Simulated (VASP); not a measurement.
# CdBr3 (P-6m2) in VASP: a series of runs, part 2 of 3

VASP 6.6.1. The steps go on from the part before.

## (3) Single point, PBE

This run uses another cell than the first one, of 39.73 Å³/atom.

Contents of INCAR:

```
SYSTEM = CdBr3
ALGO = Normal ; EDIFF = 1E-6
ENCUT = 520 ; GGA = PE
ISIF = 2 ; ISMEAR = 0
LASPH = .TRUE. ; LCHARG = .TRUE.
LELF = .TRUE. ; LREAL = .FALSE.
LVHAR = .TRUE. ; LWAVE = .FALSE.
NBANDS = 24 ; NELM = 80
PREC = Accurate ; SIGMA = 0.1
```

Contents of KPOINTS:

```
k-points
0
G
  3 3 4
  0 0 0
```

Contents of POSCAR:

```
CdBr3
1.0
    6.8895248868     -0.0000000034      0.0000000000
   -3.4447624404      5.9665035737      0.0000000000
    0.0000000000      0.0000000000      3.8660967824
Cd Br
1 3
Direct
    0.0000000000      0.0000000000      0.0000000000
    0.1700126658      0.8299873342      0.5000000000
    0.1700126658      0.3400253315      0.5000000000
    0.6599746685      0.8299873342      0.5000000000
```

Potentials or basis: VASP PAW PBE potentials, release 64 (Cd, Br).

Run with:

```console
> cat potpaw_PBE.64/Cd/POTCAR potpaw_PBE.64/Br/POTCAR > POTCAR
> mpirun -np 1 vasp_std > vasp.out
```

OUTCAR:

```text
SYSTEM = CdBr3
   EDIFF = 1E-6
   ENCUT = 520
   GGA = PE
   ISIF = 2
   ISMEAR = 0
   LASPH = .TRUE.
   LREAL = .FALSE.
   NELM = 80
   PREC = Accurate

 ion  position               nearest neighbor table
   1  0.000  0.000  0.000-   3 2.80   3 2.80   4 2.80   4 2.80   2 2.80   2 2.80
   2  0.170  0.830  0.500-   1 2.80   1 2.80
   3  0.170  0.340  0.500-   1 2.80   1 2.80
   4  0.660  0.830  0.500-   1 2.80   1 2.80

  LATTYP: Found a hexagonal cell.
 ALAT       =     6.8895248868
 C/A-ratio  =     0.5611557903

  Lattice vectors:

 A1 = (   6.8895248868,  -0.0000000034,   0.0000000000)
 A2 = (  -3.4447624404,   5.9665035737,   0.0000000000)
 A3 = (   0.0000000000,   0.0000000000,   3.8660967824)

Analysis of symmetry for initial positions (statically):
=====================================================================
 Subroutine PRICEL returns:
 Original cell was already a primitive cell.

 Routine SETGRP: Setting up the symmetry group for a
 hexagonal supercell.

 Subroutine GETGRP returns: Found 12 space group operations
 (whereof 12 operations were pure point group operations)
 out of a pool of 24 trial point group operations.

The static configuration has the point symmetry D_3h.

Analysis of symmetry for dynamics (positions and initial velocities):
=====================================================================
 Subroutine PRICEL returns:
 Original cell was already a primitive cell.

 Routine SETGRP: Setting up the symmetry group for a
 hexagonal supercell.

 Subroutine GETGRP returns: Found 12 space group operations
 (whereof 12 operations were pure point group operations)
 out of a pool of 24 trial point group operations.

The dynamic configuration has the point symmetry D_3h.

 Subroutine INISYM returns: Found 12 space group operations
 (whereof 12 operations are pure point group operations),
 and found     1 'primitive' translations

----------------------------------------------------------------------------------------

                                     Primitive cell

  volume of cell :     158.9212

  direct lattice vectors                    reciprocal lattice vectors
     6.889524887 -0.000000003  0.000000000     0.145147890  0.083801173  0.000000000
    -3.444762440  5.966503574  0.000000000     0.000000000  0.167602347  0.000000000
     0.000000000  0.000000000  3.866096782     0.000000000  0.000000000  0.258658812

  length of vectors
     6.889524887  6.889524887  3.866096782     0.167602347  0.167602347  0.258658812

  position of ions in fractional coordinates (direct lattice)
     0.000000000  0.000000000  0.000000000
     0.170012666  0.829987334  0.500000000
     0.170012666  0.340025332  0.500000000
     0.659974668  0.829987334  0.500000000

  ion indices of the primitive-cell ions
   primitive index   ion index
                 1           1
                 2           2
                 3           3
                 4           4

----------------------------------------------------------------------------------------

 KPOINTS: k-points

Automatic generation of k-mesh.
 Grid dimensions read from file:
 generate k-points for:    3    3    4

 Generating k-lattice:

  Cartesian coordinates                     Fractional coordinates (reciprocal lattice)
     0.048382630  0.027933724  0.000000000     0.333333333 -0.000000000  0.000000000
     0.000000000  0.055867449  0.000000000    -0.000000000  0.333333333  0.000000000
     0.000000000  0.000000000  0.064664703     0.000000000  0.000000000  0.250000000

  Length of vectors
     0.055867449  0.055867449  0.064664703

  Shift w.r.t. Gamma in fractional coordinates (k-lattice)
     0.000000000  0.000000000  0.000000000

 Subroutine IBZKPT returns following result:
 ===========================================

 Found      9 irreducible k-points:

 Following reciprocal coordinates:
            Coordinates               Weight
  0.000000  0.000000  0.000000      1.000000
  0.333333  0.000000  0.000000      6.000000
  0.333333  0.333333  0.000000      2.000000
  0.000000  0.000000  0.250000      2.000000
  0.333333  0.000000  0.250000     12.000000
  0.333333  0.333333  0.250000      4.000000
  0.000000  0.000000  0.500000      1.000000
  0.333333  0.000000  0.500000      6.000000
  0.333333  0.333333  0.500000      2.000000
   k-points           NKPTS =      9   k-points in BZ     NKDIM =      9   number of bands    NBANDS=     24
   number of dos      NEDOS =    301   number of ions     NIONS =      4
   total plane-waves  NPLWV =  87480
   dimension x,y,z NGX =    54 NGY =   54 NGZ =   30
   dimension x,y,z NGXF=   108 NGYF=  108 NGZF=   60
   ions per type =               1   3
   NGX,Y,Z   is equivalent  to a cutoff of  13.03, 13.03, 12.90 a.u.
   NGXF,Y,Z  is equivalent  to a cutoff of  26.06, 26.06, 25.80 a.u.
 SYSTEM =  CdBr3
   PREC   = accura    normal or accurate (medium, high low for compatibility)
   ISTART =      0    job   : 0-new  1-cont  2-samecut
   ICHARG =      2    charge: 1-file 2-atom 10-const
   ISPIN  =      1    spin polarized calculation?
   LNONCOLLINEAR =      F non collinear calculations
   LSORBIT =      F    spin-orbit coupling
   LASPH  =      T    aspherical Exc in radial PAW
   ENCUT  =  520.0 eV  38.22 Ry    6.18 a.u.  12.81 12.81  7.19*2*pi/ulx,y,z
   NELM   =     80;   NELMIN=  2; NELMDL= -5     # of ELM steps
   EDIFF  = 0.1E-05   stopping-criterion for ELM
   LREAL  =      F    real-space projection
   EDIFFG = 0.1E-04   stopping-criterion for IOM
   NSW    =      0    number of steps for IOM
   IBRION =     -1    ionic relax: 0-MD 1-quasi-New 2-CG
   NFREE  =      0    steps in history (QN), initial steepest desc. (CG)
   ISIF   =      2    stress and relaxation
   ISYM   =      2    0-nonsym 1-usesym 2-fastsym
   POTIM  = 0.5000    time-step for ionic-motion
   TEBEG  =    0.0;   TEEND  =   0.0 temperature during run
   PSTRESS=    0.0 pullay stress
   NELECT =      33.0000    total number of electrons
   NUPDOWN=      -1.0000    fix difference up-down
   EMIN   =  10.00;   EMAX   =-10.00  energy-range for DOS
   EFERMI =   0.00;   METHOD = LEGACY
   ISMEAR =     0;   SIGMA  =   0.10  broadening in eV -4-tet -1-fermi 0-gaus
   EFERMI_NEDOS =   21; number of points for ismear=-14 and -15
   IALGO  =     38    algorithm
   IMIX   =      4    mixing-type and parameters
     AMIX     =   0.40;   BMIX     =  1.00
     AMIX_MAG =   1.60;   BMIX_MAG =  1.00
  volume/ion in A,a.u.               =      39.73       268.11
  Fermi-wavevector in a.u.,A,eV,Ry     =   0.969435  1.831967 12.786821  0.939805
  Thomas-Fermi vector in A             =   2.099488
   LORBIT       =      0    0 simple, 1 ext, 2 COOP (PROOUT), +10 PAW based schemes
   GGA     = PE    functional components
   LHFCALC =     F    Hartree Fock is set to
   AEXX    =    0.0000 exact exchange contribution
   IVDW    =     0    specifies the selected vdW correction
   LEPSILON=     F    determine dielectric tensor
   LRPA    =     F    only Hartree local field effects (RPA)
 non-spin polarized calculation
 Gauss-broadening in eV      SIGMA  =   0.10
  energy-cutoff  :      520.00
  volume of cell :      158.92
 maximum number of plane-waves:      4308
 NGX is ok and might be reduce to    54

 number of electron      33.0000008 magnetization

 Free energy of the ion-electron system (eV)
  ---------------------------------------------------
  ext. energy  EPLUGINS =         0.00000000
  ---------------------------------------------------
  free energy    TOTEN  =        -7.32017609 eV

  energy without entropy =       -7.28959586  energy(sigma->0) =       -7.30488597

 E-fermi :  -1.5292     XC(G=0):  -7.0308

 val. band max:       -1.5401047147   @ k =   0.0000   0.0000   0.5000
 cond. band min:      -1.5249849835   @ k =   0.3333   0.0000   0.2500
 fundamental gap:      0.0151197312
 Fermi energy:        -1.5292399059

 k-point     1 :       0.0000    0.0000    0.0000
  band No.  band energies     occupation
      1     -15.7490      2.00000
      2     -15.0355      2.00000
      3     -15.0355      2.00000
      4      -9.0792      2.00000
      5      -8.9598      2.00000
      6      -8.9598      2.00000
[... 232 lines left out ...]
     23       7.4817      0.00000
     24       7.5282      0.00000

------------------------ aborting loop because EDIFF is reached ----------------------------------------

  FORCE on cell =-STRESS in cart. coord.  units (eV):
  Direction    XX          YY          ZZ          XY          YZ          ZX
  --------------------------------------------------------------------------------------
  -------------------------------------------------------------------------------------
  Total        0.3209588      0.3209588      0.2147708      0.0000000     -0.0000000      0.0000000
  in kB        3.2357726      3.2357726      2.1652291      0.0000000     -0.0000000      0.0000000
  external PRESSURE =       2.8789248 kB  Pullay stress =       0.0000000 kB

 VOLUME and BASIS-vectors are now :
 -----------------------------------------------------------------------------
  energy-cutoff  :      520.00
  volume of cell :      158.92
      direct lattice vectors                 reciprocal lattice vectors
     6.889524887 -0.000000003  0.000000000     0.145147890  0.083801173  0.000000000
    -3.444762440  5.966503574  0.000000000     0.000000000  0.167602347  0.000000000
     0.000000000  0.000000000  3.866096782     0.000000000  0.000000000  0.258658812

 POSITION                                       TOTAL-FORCE (eV/Angst)
 -----------------------------------------------------------------------------------
      0.00000      0.00000      0.00000         0.000000      0.000000     -0.000000
     -1.68780      4.95212      1.93305         0.019298     -0.011142      0.000000
      0.00000      2.02876      1.93305         0.000000      0.022284     -0.000000
      1.68780      4.95212      1.93305        -0.019298     -0.011142      0.000000
 -----------------------------------------------------------------------------------
    total drift:                               -0.000000      0.000000      0.000000

  FREE ENERGIE OF THE ION-ELECTRON SYSTEM (eV)
  ---------------------------------------------------
  free  energy   TOTEN  =        -7.3201760913 eV

  energy  without entropy=       -7.2895958560  energy(sigma->0) =       -7.30488597
```

Run time: 27 s. Hardware: 1 thread of AMD EPYC 9R45 (Zen 5), shared host; peak memory 0.24 GiB.

What came out:

- Free energy: -7.3202 eV
- Pressure: 0.3 GPa
- Largest force: 0.022 eV/Å
- Band gap on the k mesh: zero (an odd number of electrons rules out a gap without spin polarisation)

Forces in eV/Å, atoms in the order of the input:
```
Cd   0.000  0.000  0.000
Br   0.019 -0.011  0.000
Br   0.000  0.022  0.000
Br  -0.019 -0.011  0.000
```

Levels at points of the mesh, in eV from the Fermi level:
| k point | band 13 | band 14 | band 15 | band 16 | band 17 | band 18 | band 19 | band 20 | band 21 | band 22 |
| --- | --- | --- | --- | --- | --- | --- | --- | --- | --- | --- |
| (0.00, 0.00, 0.00) | -0.40 | -0.40 | -0.19 | -0.11 | -0.11 | 2.46 | 5.61 | 6.30 | 6.30 | 8.06 |
| (0.00, 0.00, 0.50) | -1.84 | -1.84 | -0.01 | 0.19 | 0.19 | 2.62 | 6.12 | 6.12 | 6.67 | 7.45 |

Caveat: the k points lie up to 0.41 Å⁻¹ apart, too coarse for converged energies and pressures of a metal; this functional lacks dispersion, which binds layers or chains, so the pressure and a relaxed spacing across them are unreliable; an odd number of electrons without spin polarisation forces a metal; a magnetic or distorted state may lie lower.

(Part 2 of 3 ends here.)

The gap in the log of VASP goes by the Fermi energy; the results here count the filled bands.